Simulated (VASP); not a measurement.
A run of VASP 6.6.1 is set up as follows.

Contents of INCAR:

```
SYSTEM = HC5
  ALGO = Normal
  EDIFF = 1E-6
  ENCUT = 520
  GGA = PS
  ISIF = 2
  ISMEAR = -1
  LASPH = .True.
  LCHARG = .False.
  LREAL = Auto
  LWAVE = .False.
  NBANDS = 60
  NELECT = 83.0
  NELM = 80
  PREC = Accurate
  SIGMA = 0.05
```

KPOINTS

```
k-points
0
Gamma
  4 3 1
  0 0 0
```

POSCAR

```
HC5
1.0
    1.7769010000     -1.7769010000      0.0000000000
    0.0000000000      0.0000000000      3.5538030000
  -18.9562120000    -18.9562120000      0.0000000000
C H
20 4
Direct
    0.0119200000      0.0073760000      0.6647060000
    0.9953420000      0.0032340000      0.4776710000
    0.0059140000      0.9982490000      0.2899300000
    0.0078300000      0.2581750000      0.6172820000
    0.0114570000      0.2502640000      0.4295010000
    0.9938090000      0.0074890000      0.5708730000
    0.9933410000      0.0022150000      0.3824720000
    0.0189450000      0.2423810000      0.7110630000
    0.9974130000      0.2533970000      0.5237420000
    0.9875570000      0.2414310000      0.3352280000
    0.5013510000      0.5006760000      0.6170540000
    0.4877480000      0.4877750000      0.4282640000
    0.5056130000      0.7579910000      0.5704020000
    0.4922450000      0.7478110000      0.3846490000
    0.5004640000      0.5061220000      0.7109230000
    0.4923020000      0.4904320000      0.5229400000
    0.4985380000      0.4963410000      0.3364650000
    0.4973110000      0.7506630000      0.6638900000
    0.5014350000      0.7522260000      0.4767270000
    0.4958570000      0.7440920000      0.2896230000
    0.9911320000      0.1870540000      0.2553230000
    0.9945250000      0.0728710000      0.7466350000
    0.4974580000      0.6937450000      0.7471120000
    0.5076020000      0.5584720000      0.2552540000
```

Potentials or basis: VASP PAW PBE potentials, release 64 (C, H).

Command:

```bash
$ cat potpaw_PBE.64/C/POTCAR potpaw_PBE.64/H/POTCAR > POTCAR
$ mpirun -np 1 vasp_std > vasp.out
```

Task: Predict the largest force.

Result: 3.250 eV/Å.

Forces in eV/Å, atoms in the order of the input:
```
C   -0.275  0.885 -0.664
C    1.139  0.674 -1.075
C    0.445  1.636 -0.892
C   -0.548  0.237 -0.488
C   -1.490  1.386 -0.625
C    0.791 -0.373 -0.908
C   -0.597 -0.665 -1.287
C   -1.343  0.326  1.940
C   -0.114  0.109 -0.273
C   -0.187 -1.363  0.723
C    0.090 -0.435  0.854
C   -0.211 -2.663  1.852
C   -0.503  0.668 -0.527
C    1.866  1.533  0.192
C   -0.379 -1.370 -0.531
C   -0.082 -0.796  2.032
C    0.055  0.790  0.358
C    0.293 -1.068  0.083
C   -0.284  0.312 -0.468
C    0.496 -0.219  0.716
H   -0.264 -0.494 -0.992
H    0.492  0.175  0.517
H    0.975  0.873 -1.320
H   -0.367 -0.158  0.783
```

Caveat: the k points lie up to 0.63 Å⁻¹ apart, too coarse for converged energies and pressures of a metal; the cell carries a net charge on a neutralising background, which shifts energy and pressure; the PAW data sets were made with another functional, which shifts forces and pressure a little.

Cost: the PBEsol single point behind this (24 atoms in its input) took 2.6 min (wall time) on one MPI rank of AMD EPYC 9R14 (Zen 4). The host was shared with other jobs, which can slow a run.
